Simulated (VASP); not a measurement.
# LiHF2 (P1) in VASP: notebook

The runs below take LiHF2 through single point, with PBEsol.

Everything below comes from runs of VASP 6.6.1. Logs are shortened: lines on timing, memory, paths and dates and some standing lists are left out, and cuts for length are marked.

## Step 1: The cell of the first run

The typed cell holds 16 atoms: a = 5.545 Å, b = 5.545 Å, c = 5.545 Å, α = 64.13°, β = 64.13°, γ = 64.13°.

## Step 2: Single point, PBEsol

File INCAR:

```
PREC     = Accurate       # precision mode
ENCUT    = 520            # plane-wave cutoff, eV
EDIFF    = 1E-6           # SCF threshold, eV
ISMEAR   = -1             # smearing method
SIGMA    = 0.0388         # smearing width, eV
LREAL    = Auto         
LASPH    = True           # aspherical terms in the spheres
NELM     = 100            # most SCF steps
ALGO     = Normal         # electronic algorithm
ISIF     = 2              # what is computed and relaxed
LWAVE    = False          # write WAVECAR
LCHARG   = False          # write CHGCAR
GGA      = PS             # functional
NBANDS   = 50             # bands
```

File KPOINTS:

```
regular mesh
0
Gamma
  3 3 3
```

File POSCAR:

```
LiHF2
1.0
   -2.9437146457     -1.6995544431      4.3811961022
    2.9437146457     -1.6995544431      4.3811961022
    0.0000000000      3.3991088862      4.3811961022
Li H F
4 4 8
Direct
   -0.0125627535      0.0141399026      0.0052406238
    0.5071795607      0.4932838524     -0.0098987594
    0.4810712890      0.0321347720      0.4870157729
    0.0075945518      0.5268126772      0.5014258847
    0.4770125776      0.4798382591      0.5381413635
    0.0308951661      0.0020791937      0.4886532840
    0.0163027629      0.4838834104      0.0056590224
    0.5205137522     -0.0119417296     -0.0212573829
    0.4074788110      0.4186412380      0.4123616061
    0.9129427987      0.9209503683      0.4260132077
    0.9193446441      0.4120614391      0.9060139664
    0.4167847299      0.8980097026      0.9248761440
    0.5851331842      0.5771205189      0.5831082532
    0.0946980408      0.0788439226      0.5792730038
    0.0887239989      0.5826438162      0.0883361384
    0.5848320579      0.0814799405      0.0764422459
```

Potentials or basis: VASP PAW PBE potentials, release 64 (Li_sv, H, F).

Launch:

```
$ cat potpaw_PBE.64/Li_sv/POTCAR potpaw_PBE.64/H/POTCAR potpaw_PBE.64/F/POTCAR > POTCAR
$ mpirun -np 1 vasp_std > vasp.out
```

OUTCAR:

```text
PREC = Accurate
   ENCUT = 520
   EDIFF = 1E-6
   ISMEAR = -1
   LREAL = Auto
   LASPH = True
   NELM = 100
   ISIF = 2
   GGA = PS

 ion  position               nearest neighbor table
   1  0.987  0.014  0.005-  11 1.93  16 1.98  10 2.04  12 2.07  14 2.07  15 2.08
   2  0.507  0.493  0.990-  12 1.97  13 1.98  16 2.00  11 2.00  15 2.01   9 2.05
   3  0.481  0.032  0.487-   9 1.88  14 1.90  16 2.01  10 2.10  12 2.12  13 2.19
   4  0.008  0.527  0.501-  10 1.90   9 1.91  11 1.94  15 2.04  13 2.09  14 2.19
   5  0.477  0.480  0.538-  13 1.11   9 1.14
   6  0.031  0.002  0.489-  14 1.02  10 1.16
   7  0.016  0.484  0.006-  15 1.11  11 1.18
   8  0.521  0.988  0.979-  12 1.10  16 1.12
   9  0.407  0.419  0.412-   5 1.14   3 1.88   4 1.91   2 2.05
  10  0.913  0.921  0.426-   6 1.16   4 1.90   1 2.04   3 2.10
  11  0.919  0.412  0.906-   7 1.18   1 1.93   4 1.94   2 2.00
  12  0.417  0.898  0.925-   8 1.10   2 1.97   1 2.07   3 2.12
  13  0.585  0.577  0.583-   5 1.11   2 1.98   4 2.09   3 2.19
  14  0.095  0.079  0.579-   6 1.02   3 1.90   1 2.07   4 2.19
  15  0.089  0.583  0.088-   7 1.11   2 2.01   4 2.04   1 2.08
  16  0.585  0.081  0.076-   8 1.12   1 1.98   2 2.00   3 2.01

  LATTYP: Found a trigonal (rhomboedric) cell.
 ALAT       =     5.5451619008
 COS(alpha) =     0.4363714918

  Lattice vectors:

 A1 = (  -2.9437146457,  -1.6995544431,   4.3811961022)
 A2 = (   2.9437146457,  -1.6995544431,   4.3811961022)
 A3 = (   0.0000000000,   3.3991088862,   4.3811961022)

Analysis of symmetry for initial positions (statically):
=====================================================================
 Subroutine PRICEL returns:
 Original cell was already a primitive cell.

 Routine SETGRP: Setting up the symmetry group for a
 trigonal (rhombohedral) supercell.

 Subroutine GETGRP returns: Found  1 space group operations
 (whereof  1 operations were pure point group operations)
 out of a pool of 12 trial point group operations.

The static configuration has the point symmetry C_1 .

Analysis of symmetry for dynamics (positions and initial velocities):
=====================================================================
 Subroutine PRICEL returns:
 Original cell was already a primitive cell.

 Routine SETGRP: Setting up the symmetry group for a
 trigonal (rhombohedral) supercell.

 Subroutine GETGRP returns: Found  1 space group operations
 (whereof  1 operations were pure point group operations)
 out of a pool of 12 trial point group operations.

The dynamic configuration has the point symmetry C_1 .

 Subroutine INISYM returns: Found  1 space group operations
 (whereof  1 operations are pure point group operations),
 and found     1 'primitive' translations

----------------------------------------------------------------------------------------

                                     Primitive cell

  volume of cell :     131.5148

  direct lattice vectors                    reciprocal lattice vectors
    -2.943714646 -1.699554443  4.381196102    -0.169853420 -0.098064918  0.076082724
     2.943714646 -1.699554443  4.381196102     0.169853420 -0.098064918  0.076082724
     0.000000000  3.399108886  4.381196102     0.000000000  0.196129835  0.076082724

  length of vectors
     5.545161901  5.545161901  5.545161901     0.210369896  0.210369896  0.210369896

  position of ions in fractional coordinates (direct lattice)
     0.987437247  0.014139903  0.005240624
     0.507179561  0.493283852  0.990101241
     0.481071289  0.032134772  0.487015773
     0.007594552  0.526812677  0.501425885
     0.477012578  0.479838259  0.538141364
     0.030895166  0.002079194  0.488653284
[... 8 lines left out ...]
     0.088723999  0.582643816  0.088336138
     0.584832058  0.081479941  0.076442246

  ion indices of the primitive-cell ions
   primitive index   ion index
                 1           1
                 2           2
                 3           3
                 4           4
                 5           5
                 6           6
[... 8 lines left out ...]
                15          15
                16          16

----------------------------------------------------------------------------------------

 KPOINTS: regular mesh

Automatic generation of k-mesh.
 Grid dimensions read from file:
 generate k-points for:    3    3    3

 Generating k-lattice:

  Cartesian coordinates                     Fractional coordinates (reciprocal lattice)
    -0.056617807 -0.032688306  0.025360908     0.333333333  0.000000000  0.000000000
     0.056617807 -0.032688306  0.025360908     0.000000000  0.333333333  0.000000000
     0.000000000  0.065376612  0.025360908     0.000000000  0.000000000  0.333333333

  Length of vectors
     0.070123299  0.070123299  0.070123299

  Shift w.r.t. Gamma in fractional coordinates (k-lattice)
     0.000000000  0.000000000  0.000000000

 Subroutine IBZKPT returns following result:
 ===========================================

 Found     14 irreducible k-points:

 Following reciprocal coordinates:
            Coordinates               Weight
  0.000000  0.000000  0.000000      1.000000
  0.333333 -0.000000  0.000000      2.000000
 -0.000000  0.333333  0.000000      2.000000
  0.000000  0.000000  0.333333      2.000000
  0.333333  0.333333  0.000000      2.000000
 -0.333333 -0.000000 -0.333333      2.000000
  0.000000  0.333333  0.333333      2.000000
 -0.333333  0.333333  0.000000      2.000000
  0.333333  0.000000 -0.333333      2.000000
  0.000000 -0.333333  0.333333      2.000000
  0.333333  0.333333  0.333333      2.000000
 -0.333333  0.333333  0.333333      2.000000
  0.333333 -0.333333  0.333333      2.000000
  0.333333  0.333333 -0.333333      2.000000
   k-points           NKPTS =     14   k-points in BZ     NKDIM =     14   number of bands    NBANDS=     50
   number of dos      NEDOS =    301   number of ions     NIONS =     16
   total plane-waves  NPLWV =  74088
   dimension x,y,z NGX =    42 NGY =   42 NGZ =   42
   dimension x,y,z NGXF=    84 NGYF=   84 NGZF=   84
   ions per type =               4   4   8
   NGX,Y,Z   is equivalent  to a cutoff of  12.59, 12.59, 12.59 a.u.
   NGXF,Y,Z  is equivalent  to a cutoff of  25.18, 25.18, 25.18 a.u.
 SYSTEM =  unknown system
   PREC   = accura    normal or accurate (medium, high low for compatibility)
   ISTART =      0    job   : 0-new  1-cont  2-samecut
   ICHARG =      2    charge: 1-file 2-atom 10-const
   ISPIN  =      1    spin polarized calculation?
   LNONCOLLINEAR =      F non collinear calculations
   LSORBIT =      F    spin-orbit coupling
   LASPH  =      T    aspherical Exc in radial PAW
   ENCUT  =  520.0 eV  38.22 Ry    6.18 a.u.  10.31 10.31 10.31*2*pi/ulx,y,z
   NELM   =    100;   NELMIN=  2; NELMDL= -5     # of ELM steps
   EDIFF  = 0.1E-05   stopping-criterion for ELM
   LREAL  =      T    real-space projection
   EDIFFG = 0.1E-04   stopping-criterion for IOM
   NSW    =      0    number of steps for IOM
[... 5 lines left out ...]
   TEBEG  =    0.0;   TEEND  =   0.0 temperature during run
   PSTRESS=    0.0 pullay stress
   NELECT =      72.0000    total number of electrons
   NUPDOWN=      -1.0000    fix difference up-down
   EMIN   =  10.00;   EMAX   =-10.00  energy-range for DOS
   EFERMI =   0.00;   METHOD = LEGACY
   ISMEAR =    -1;   SIGMA  =   0.04  broadening in eV -4-tet -1-fermi 0-gaus
   EFERMI_NEDOS =   21; number of points for ismear=-14 and -15
   IALGO  =     38    algorithm
   IMIX   =      4    mixing-type and parameters
     AMIX     =   0.40;   BMIX     =  1.00
     AMIX_MAG =   1.60;   BMIX_MAG =  1.00
  volume/ion in A,a.u.               =       8.22        55.47
  Fermi-wavevector in a.u.,A,eV,Ry     =   1.339247  2.530810 24.403180  1.793583
  Thomas-Fermi vector in A             =   2.467654
   LORBIT       =      0    0 simple, 1 ext, 2 COOP (PROOUT), +10 PAW based schemes
   GGA     = PS    functional components
   LHFCALC =     F    Hartree Fock is set to
   AEXX    =    0.0000 exact exchange contribution
   IVDW    =     0    specifies the selected vdW correction
   LEPSILON=     F    determine dielectric tensor
   LRPA    =     F    only Hartree local field effects (RPA)
 non-spin polarized calculation
  energy-cutoff  :      520.00
  volume of cell :      131.51
 maximum number of plane-waves:      3550
 NGX is ok and might be reduce to    42
   NGX = 21   NGY = 21   NGZ = 21

 number of electron      72.0000000 magnetization

 Free energy of the ion-electron system (eV)
  ---------------------------------------------------
  ext. energy  EPLUGINS =         0.00000000
  ---------------------------------------------------
  free energy    TOTEN  =       -73.85725005 eV

  energy without entropy =      -73.85725005  energy(sigma->0) =      -73.85725005

 E-fermi :  -1.7285     XC(G=0):  -9.3946

 val. band max:       -2.6598464999   @ k =   0.3333  -0.3333   0.3333
 cond. band min:       5.5064496178   @ k =   0.0000   0.0000   0.0000
 fundamental gap:      8.1662961177
 Fermi energy:        -1.7285456956

 k-point     1 :       0.0000    0.0000    0.0000
  band No.  band energies     occupation
      1     -42.7214      2.00000
      2     -42.6961      2.00000
      3     -42.5779      2.00000
      4     -42.5525      2.00000
      5     -24.0090      2.00000
      6     -23.6134      2.00000
[... 40 lines left out ...]
     47      12.1247      0.00000
     48      13.3964      0.00000

 k-point     2 :       0.3333   -0.0000    0.0000
  band No.  band energies     occupation
      1     -42.7189      2.00000
      2     -42.6981      2.00000
      3     -42.5767      2.00000
      4     -42.5543      2.00000
      5     -23.9636      2.00000
      6     -23.6341      2.00000
[... 40 lines left out ...]
     47      13.1550      0.00000
     48      13.2487      0.00000

 k-point     3 :      -0.0000    0.3333    0.0000
  band No.  band energies     occupation
      1     -42.7204      2.00000
      2     -42.6960      2.00000
      3     -42.5789      2.00000
      4     -42.5528      2.00000
      5     -23.9648      2.00000
      6     -23.6015      2.00000
[... 550 lines left out ...]
     47      13.2874      0.00000
     48      13.6761      0.00000

 k-point    14 :       0.3333    0.3333   -0.3333
  band No.  band energies     occupation
      1     -42.7189      2.00000
      2     -42.6980      2.00000
      3     -42.5767      2.00000
      4     -42.5543      2.00000
      5     -23.9336      2.00000
      6     -23.5957      2.00000
[... 40 lines left out ...]
     47      13.2049      0.00000
     48      13.5142      0.00000
 [bands above 48 left out]

------------------------ aborting loop because EDIFF is reached ----------------------------------------

  FORCE on cell =-STRESS in cart. coord.  units (eV):
  Direction    XX          YY          ZZ          XY          YZ          ZX
  --------------------------------------------------------------------------------------
  -------------------------------------------------------------------------------------
  Total        0.8325292      0.3969148      8.1228343     -0.1945846     -0.3939672     -0.0546738
  in kB       10.1422741      4.8354086     98.9562994     -2.3705239     -4.7994993     -0.6660630
  external PRESSURE =      37.9779940 kB  Pullay stress =       0.0000000 kB

 VOLUME and BASIS-vectors are now :
 -----------------------------------------------------------------------------
  energy-cutoff  :      520.00
  volume of cell :      131.51
      direct lattice vectors                 reciprocal lattice vectors
    -2.943714646 -1.699554443  4.381196102    -0.169853420 -0.098064918  0.076082724
     2.943714646 -1.699554443  4.381196102     0.169853420 -0.098064918  0.076082724
     0.000000000  3.399108886  4.381196102     0.000000000  0.196129835  0.076082724

 POSITION                                       TOTAL-FORCE (eV/Angst)
 -----------------------------------------------------------------------------------
     -2.86511     -1.68442      4.41107        -0.284024      0.075925     -0.061399
     -0.04091      1.66512      8.72105         0.144611     -0.044581      0.094480
     -1.32154      0.78320      4.38217        -0.581542      0.151524     -0.032689
      1.52843      0.79615      4.53819         0.124315      0.046517     -0.355524
      0.00832      0.20298      6.54985        -0.085908     -0.979060      0.283948
     -0.08483      1.60494      2.28535         0.252923      0.246838     -1.365374
[... 8 lines left out ...]
      1.45396     -0.84076      3.32841        -0.146013      0.006993     -0.012134
     -1.48172     -0.87260      3.25415        -0.022983     -0.213355      1.343362
 -----------------------------------------------------------------------------------
    total drift:                               -0.001925      0.000446     -0.002764

  FREE ENERGIE OF THE ION-ELECTRON SYSTEM (eV)
  ---------------------------------------------------
  free  energy   TOTEN  =       -73.8572500525 eV

  energy  without entropy=      -73.8572500524  energy(sigma->0) =      -73.85725005
```

It took 2.9 min on 1 thread of Intel Xeon Platinum 8259CL at 2.50GHz (Skylake/Cascade Lake), shared host; peak memory 0.27 GiB.

Results:

- Free energy: -73.8573 eV
- Largest force: 2.918 eV/Å
- Band gap on the k mesh: 8.17 eV

Forces on the atoms (eV/Å):
```
Li  -0.284  0.076 -0.061
Li   0.145 -0.045  0.094
Li  -0.582  0.152 -0.033
Li   0.124  0.047 -0.356
H   -0.086 -0.979  0.284
H    0.253  0.247 -1.365
H    0.440 -0.041  0.041
H    0.139  0.436 -0.022
F   -0.035  0.375 -0.700
F    0.089 -0.240 -1.772
F   -0.205  0.121  0.058
F    0.116 -0.344 -1.144
F    0.049  0.418  0.728
F    0.005 -0.017  2.918
F   -0.146  0.007 -0.012
F   -0.023 -0.213  1.343
```

Caveat: the k points lie up to 0.44 Å⁻¹ apart; the cutoff is under 1.25 times the usual one of these potentials, so pressure, stress and relaxed cells hold a basis-set (Pulay) error; the atoms stand as in a frame of molecular dynamics; the PAW data sets were made with another functional, which shifts forces and pressure a little; an odd mesh through Γ misses points on the zone boundary, where band edges can lie.

## Step 3: Single point, PBEsol

File INCAR:

```
  PREC = Accurate
  ENCUT = 520
  EDIFF = 1E-7
  ISMEAR = -1
  SIGMA = 0.0388
  LREAL = Auto
  LASPH = True
  NELM = 60
  ALGO = Normal
  ISIF = 2
  LWAVE = False
  LCHARG = False
  GGA = PS
  NBANDS = 50
```

KPOINTS is that of step 2.

File POSCAR:

```
LiHF2
1.0
   -2.9437146457     -1.6995544431      4.3811961022
    2.9437146457     -1.6995544431      4.3811961022
    0.0000000000      3.3991088862      4.3811961022
Li H F
4 4 8
Direct
   -0.0165266534      0.0173641995      0.0109268212
    0.5089434072      0.4929737886     -0.0124800881
    0.4710696025      0.0448431672      0.4780340655
    0.0073524998      0.5351176493      0.5046724332
    0.4582721676      0.5077103835      0.5209874105
    0.0136687947     -0.0007398709      0.4945267910
    0.0119209745      0.4959763846      0.0097596795
    0.5207639911     -0.0325756481     -0.0059307698
    0.4082281181      0.4196514400      0.4118024542
    0.9132288734      0.9202645418      0.4268815530
    0.9242008684      0.4150210802      0.8987322017
    0.4155858452      0.8912121095      0.9285546229
    0.5833002231      0.5660920334      0.5903105147
    0.0980993743      0.0771200990      0.5777064225
    0.0860781716      0.5813343956      0.0915098646
    0.5868932701      0.0807521596      0.0722753418
```

Potentials or basis: VASP PAW PBE potentials, release 64 (Li_sv, H, F).

Launch:

```
$ cat potpaw_PBE.64/Li_sv/POTCAR potpaw_PBE.64/H/POTCAR potpaw_PBE.64/F/POTCAR > POTCAR
$ mpirun -np 1 vasp_std > vasp.out
```

It took 3.2 min on 1 thread of Intel Xeon Platinum 8259CL at 2.50GHz (Skylake/Cascade Lake), shared host; peak memory 0.27 GiB.

Results (log left out):

```
Free energy            : -73.7781 eV
Largest force          : 2.285 eV/Å
Band gap on the k mesh : 8.12 eV (least direct gap 8.12 eV)
```

Forces in eV/Å, atoms in the order of the input:
```
Li  -0.271 -0.182 -0.116
Li   0.082 -0.144 -0.032
Li  -0.703  0.300 -0.049
Li  -0.005  0.219 -0.620
H   -0.726 -0.465  0.840
H    0.180  0.097  0.200
H    0.155 -0.068 -0.537
H    0.394  0.074  0.029
F    0.311  0.000 -1.391
F    0.276 -0.175 -2.262
F   -0.057  0.303  0.070
F    0.030 -0.170 -0.986
F    0.414  0.068  0.981
F    0.042  0.054  1.965
F    0.026  0.042  0.613
F   -0.148  0.046  1.294
```

Levels at points of the mesh, in eV from the valence-band top:
```
           k point  band 33  band 34  band 35  band 36  band 37  band 38  band 39  band 40
(0.00, 0.00, 0.00)    -0.32    -0.28    -0.16    -0.01     8.12    12.79    13.31    13.34
```

Caveat: the k points lie up to 0.44 Å⁻¹ apart; the cutoff is under 1.25 times the usual one of these potentials, so pressure, stress and relaxed cells hold a basis-set (Pulay) error; the atoms stand as in a frame of molecular dynamics; the PAW data sets were made with another functional, which shifts forces and pressure a little.
